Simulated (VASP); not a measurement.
# Si2Se (I4/mcm) in VASP: single point with PBE

Aim: the single point of Si2Se with PBE.

Everything below comes from runs of VASP 6.6.1. Logs are shortened: lines on timing, memory, paths and dates and some standing lists are left out, and cuts for length are marked.

## Step 1: The cell of the first run

It takes space group I4/mcm (No. 140, tetragonal). Conventional cell: a = 6.534 Å, b = 6.534 Å, c = 5.045 Å, α = 90.00°, β = 90.00°, γ = 90.00°. Within 3.6 Å of Si (site symmetry m2m) lie 4 Se at 2.74 Å and 11 Si at 2.95 to 3.44 Å. Within 3.3 Å of Se (site symmetry 422) lie 2 Se at 2.52 Å and 8 Si at 2.74 Å.

The cell was generated, and may not be a known phase.

## Step 2: Single point, PBE

Input file INCAR:

```
SYSTEM = Si2Se
PREC = Accurate
ENCUT = 500
EDIFF = 1E-6
ISMEAR = 0
SIGMA = 0.1
LREAL = .False.
LASPH = .True.
NELM = 120
ALGO = Normal
ISIF = 2
LWAVE = .False.
LCHARG = .True.
GGA = PE
LELF = .True.
LVHAR = .True.
NBANDS = 23
GGA_COMPAT = .False.
```

Input file KPOINTS:

```
Automatic mesh
0
Gamma
  4 4 4
  0 0 0
```

Input file POSCAR:

```
Si2Se
1.0
   -3.2670521900      3.2670521900      2.5224682500
    3.2670521900     -3.2670521900      2.5224682500
    3.2670521900      3.2670521900     -2.5224682500
Si Se
4 2
Direct
    0.6670000000      0.1670000000      0.8339999900
    0.1670000000      0.3330000000      0.5000000000
    0.3330000000      0.8330000000      0.1660000100
    0.8330000000      0.6670000000      0.5000000000
    0.2500000000      0.2500000000      0.0000000000
    0.7500000000      0.7500000000      0.0000000000
```

Potentials or basis: VASP PAW PBE potentials, release 64 (Si, Se).

On the command line:

```bash
$ cat potpaw_PBE.64/Si/POTCAR potpaw_PBE.64/Se/POTCAR > POTCAR
$ mpirun -np 1 vasp_std > vasp.out
```

OUTCAR:

```text
SYSTEM = Si2Se
   PREC = Accurate
   ENCUT = 500
   EDIFF = 1E-6
   ISMEAR = 0
   LREAL = .False.
   LASPH = .True.
   NELM = 120
   ISIF = 2
   GGA = PE

 ion  position               nearest neighbor table
   1  0.667  0.167  0.834-   5 2.74   6 2.74   5 2.74   6 2.74   3 2.95   3 2.95   3 3.09
   2  0.167  0.333  0.500-   6 2.74   5 2.74   5 2.74   6 2.74   4 2.95   4 2.95   4 3.09
   3  0.333  0.833  0.166-   5 2.74   6 2.74   5 2.74   6 2.74   1 2.95   1 2.95   1 3.09
   4  0.833  0.667  0.500-   5 2.74   6 2.74   6 2.74   5 2.74   2 2.95   2 2.95   2 3.09
   5  0.250  0.250  0.000-   6 2.52   6 2.52   4 2.74   2 2.74   4 2.74   2 2.74   1 2.74   3 2.74
                             3 2.74   1 2.74
   6  0.750  0.750  0.000-   5 2.52   5 2.52   2 2.74   4 2.74   2 2.74   4 2.74   3 2.74   1 2.74
                             1 2.74   3 2.74

  LATTYP: Found a body centered tetragonal cell.
 ALAT       =     6.5341043800
 C/A-ratio  =     0.7720930378

  Lattice vectors:

 A1 = (  -3.2670521900,   3.2670521900,   2.5224682500)
 A2 = (   3.2670521900,  -3.2670521900,   2.5224682500)
 A3 = (   3.2670521900,   3.2670521900,  -2.5224682500)

Analysis of symmetry for initial positions (statically):
=====================================================================
 Subroutine PRICEL returns:
 Original cell was already a primitive cell.

 Routine SETGRP: Setting up the symmetry group for a
 body centered tetragonal supercell.

 Subroutine GETGRP returns: Found 16 space group operations
 (whereof  8 operations were pure point group operations)
 out of a pool of 16 trial point group operations.

The static configuration has the point symmetry C_4h.
 The point group associated with its full space group is D_4h.

Analysis of symmetry for dynamics (positions and initial velocities):
=====================================================================
 Subroutine PRICEL returns:
 Original cell was already a primitive cell.

 Routine SETGRP: Setting up the symmetry group for a
 body centered tetragonal supercell.

 Subroutine GETGRP returns: Found 16 space group operations
 (whereof  8 operations were pure point group operations)
 out of a pool of 16 trial point group operations.

The dynamic configuration has the point symmetry C_4h.
 The point group associated with its full space group is D_4h.

 Subroutine INISYM returns: Found 16 space group operations
 (whereof  8 operations are pure point group operations),
 and found     1 'primitive' translations
[... 92 lines left out ...]
   LREAL  =      F    real-space projection
   EDIFFG = 0.1E-04   stopping-criterion for IOM
   NSW    =      0    number of steps for IOM
   IBRION =     -1    ionic relax: 0-MD 1-quasi-New 2-CG
   NFREE  =      0    steps in history (QN), initial steepest desc. (CG)
   ISIF   =      2    stress and relaxation
   ISYM   =      2    0-nonsym 1-usesym 2-fastsym
   POTIM  = 0.5000    time-step for ionic-motion
   TEBEG  =    0.0;   TEEND  =   0.0 temperature during run
   PSTRESS=    0.0 pullay stress
   NELECT =      28.0000    total number of electrons
   NUPDOWN=      -1.0000    fix difference up-down
   EMIN   =  10.00;   EMAX   =-10.00  energy-range for DOS
   EFERMI =   0.00;   METHOD = LEGACY
   ISMEAR =     0;   SIGMA  =   0.10  broadening in eV -4-tet -1-fermi 0-gaus
   EFERMI_NEDOS =   21; number of points for ismear=-14 and -15
   IALGO  =     38    algorithm
   IMIX   =      4    mixing-type and parameters
     AMIX     =   0.40;   BMIX     =  1.00
     AMIX_MAG =   1.60;   BMIX_MAG =  1.00
  volume/ion in A,a.u.               =      17.95       121.13
  Fermi-wavevector in a.u.,A,eV,Ry     =   1.044868  1.974515 14.854158  1.091750
  Thomas-Fermi vector in A             =   2.179640
   LORBIT       =      0    0 simple, 1 ext, 2 COOP (PROOUT), +10 PAW based schemes
   GGA     = PE    functional components
   LHFCALC =     F    Hartree Fock is set to
   AEXX    =    0.0000 exact exchange contribution
   IVDW    =     0    specifies the selected vdW correction
   LEPSILON=     F    determine dielectric tensor
   LRPA    =     F    only Hartree local field effects (RPA)
 non-spin polarized calculation
 Gauss-broadening in eV      SIGMA  =   0.10
  energy-cutoff  :      500.00
  volume of cell :      107.70
 maximum number of plane-waves:      2747
 NGX is ok and might be reduce to    40

 number of electron      28.0000001 magnetization

 Free energy of the ion-electron system (eV)
  ---------------------------------------------------
  ext. energy  EPLUGINS =         0.00000000
  ---------------------------------------------------
  free energy    TOTEN  =       -22.78759837 eV

  energy without entropy =      -22.76426939  energy(sigma->0) =      -22.77593388

 E-fermi :   8.0659     XC(G=0): -10.5565

 val. band max:        8.0619551023   @ k =  -0.2500   0.5000   0.2500
 cond. band min:       8.1182740777   @ k =   0.0000   0.0000   0.0000
 fundamental gap:      0.0563189754
 Fermi energy:         8.0658863842

 k-point     1 :       0.0000    0.0000    0.0000
  band No.  band energies     occupation
      1      -9.6108      2.00000
      2      -4.9312      2.00000
      3      -1.2816      2.00000
      4      -0.9161      2.00000
      5      -0.0546      2.00000
      6      -0.0546      2.00000
[... 327 lines left out ...]
     22      11.6334      0.00000
     23      11.9664      0.00000

------------------------ aborting loop because EDIFF is reached ----------------------------------------

  FORCE on cell =-STRESS in cart. coord.  units (eV):
  Direction    XX          YY          ZZ          XY          YZ          ZX
  --------------------------------------------------------------------------------------
  -------------------------------------------------------------------------------------
  Total        4.6352583      4.6352583      4.6052174      0.0000000      0.0000000     -0.0000000
  in kB       68.9583208     68.9583208     68.5114045      0.0000000      0.0000000     -0.0000000
  external PRESSURE =      68.8093487 kB  Pullay stress =       0.0000000 kB

 VOLUME and BASIS-vectors are now :
 -----------------------------------------------------------------------------
  energy-cutoff  :      500.00
  volume of cell :      107.70
      direct lattice vectors                 reciprocal lattice vectors
    -3.267052190  3.267052190  2.522468250     0.000000000  0.153043163  0.198218550
     3.267052190 -3.267052190  2.522468250     0.153043163  0.000000000  0.198218550
     3.267052190  3.267052190 -2.522468250     0.153043163  0.153043163  0.000000000

 POSITION                                       TOTAL-FORCE (eV/Angst)
 -----------------------------------------------------------------------------------
      1.09120      4.35825      0.00000        -0.652541     -0.652541      0.000000
      2.17586      1.09120      0.00000         0.652541     -0.652541     -0.000000
      2.17586     -1.09120      2.52247         0.652541      0.652541     -0.000000
      1.09120      2.17586      2.52247        -0.652541      0.652541     -0.000000
      0.00000      0.00000      1.26123         0.000000      0.000000     -0.000000
      0.00000      0.00000      3.78370         0.000000      0.000000     -0.000000
 -----------------------------------------------------------------------------------
    total drift:                               -0.000000     -0.000000      0.000000

  FREE ENERGIE OF THE ION-ELECTRON SYSTEM (eV)
  ---------------------------------------------------
  free  energy   TOTEN  =       -22.7875983740 eV

  energy  without entropy=      -22.7642693914  energy(sigma->0) =      -22.77593388
```

stdout:

```text
POSCAR found type information on POSCAR SiSe
 POSCAR found :  2 types and       6 ions
 scaLAPACK will be used
 LDA part: xc-table for (Slater+PW92), standard interpolation
 POSCAR, INCAR and KPOINTS ok, starting setup
 FFT: planning ... GRIDC
 FFT: planning ... GRID_SOFT
 FFT: planning ... GRID
 WAVECAR not read
 entering main loop
```

It took 81 s on 1 thread of Intel Xeon 8481C, shared host; peak memory 0.24 GiB.

Results:

* Free energy: -22.7876 eV
* Pressure: 6.9 GPa
* Largest force: 0.923 eV/Å
* Band gap on the k mesh: zero (bands 14 and 15 overlap by 1.11 eV)

Forces in eV/Å, atoms in the order of the input:
```
Si  -0.653 -0.653  0.000
Si   0.653 -0.653  0.000
Si   0.653  0.653  0.000
Si  -0.653  0.653  0.000
Se   0.000  0.000  0.000
Se   0.000  0.000  0.000
```

Levels at points of the mesh, in eV from the Fermi level:
| k point | band 12 | band 13 | band 14 | band 15 | band 16 | band 17 |
| --- | --- | --- | --- | --- | --- | --- |
| (0.00, 0.00, 0.00) | -2.61 | -1.58 | -0.68 | 0.05 | 0.05 | 0.16 |
| (0.50, 0.00, 0.00) | -3.15 | -2.08 | -2.08 | 0.81 | 0.81 | 2.09 |
| (0.50, 0.50, 0.00) | -1.59 | -0.72 | -0.46 | -0.27 | 0.39 | 0.76 |
| (0.50, 0.50, 0.50) | -1.78 | -1.24 | -1.14 | -0.03 | -0.03 | 0.57 |

Caveat: the k points lie up to 0.39 Å⁻¹ apart, too coarse for converged energies and pressures of a metal.

The gap in the log of VASP goes by the Fermi energy; the results here count the filled bands.